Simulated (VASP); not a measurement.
A run of VASP 6.6.1:

Contents of POSCAR:

```
K
1.0
    4.7623960204      0.0000000000      0.0000000000
   -2.3811980102      4.1243559365      0.0000000000
    0.0000000000      0.0000000000      7.8299713200
K
2
Direct
    0.3333333333      0.6666666667      0.2500000000
    0.6666666667      0.3333333333      0.7500000000
```

Contents of INCAR.step1:

```
PREC = Accurate
ENCUT = 520
ISMEAR = 0
SIGMA = 0.1
LREAL = F
LASPH = T
NELM = 60
NBANDS = 16
GGA = PE
ALGO = Normal
EDIFF = 1E-4
LWAVE = T
LCHARG = F
```

INCAR.step2

```
PREC = Accurate
ENCUT = 520
EDIFF = 1E-6
ISMEAR = 0
SIGMA = 0.1
LREAL = F
LASPH = T
NELM = 60
ALGO = Normal
ISIF = 2
LWAVE = F
LCHARG = F
METAGGA = R2SCAN
LMIXTAU = T
NBANDS = 16
ISTART = 1
```

The input KPOINTS:

```
Automatic mesh
0
Gamma
  15 15 8
```

Potentials or basis: VASP PAW PBE potentials, release 64 (K_sv).

Launch:

```console
$ cat potpaw_PBE.64/K_sv/POTCAR > POTCAR
$ cp INCAR.step1 INCAR
$ mpirun -np 1 vasp_std > vasp.out
$ cp INCAR.step2 INCAR
$ mpirun -np 1 vasp_std > vasp.out
```

Hardware: 1 thread of Intel(R) Xeon(R) Platinum 8488C (Sapphire Rapids), on a shared host.

Q: Estimate the wall time of this run.

A: Run time: 13 min on 1 thread of Intel(R) Xeon(R) Platinum 8488C (Sapphire Rapids), with other jobs on the host, peak memory 0.46 GiB. Counts: k points 135.
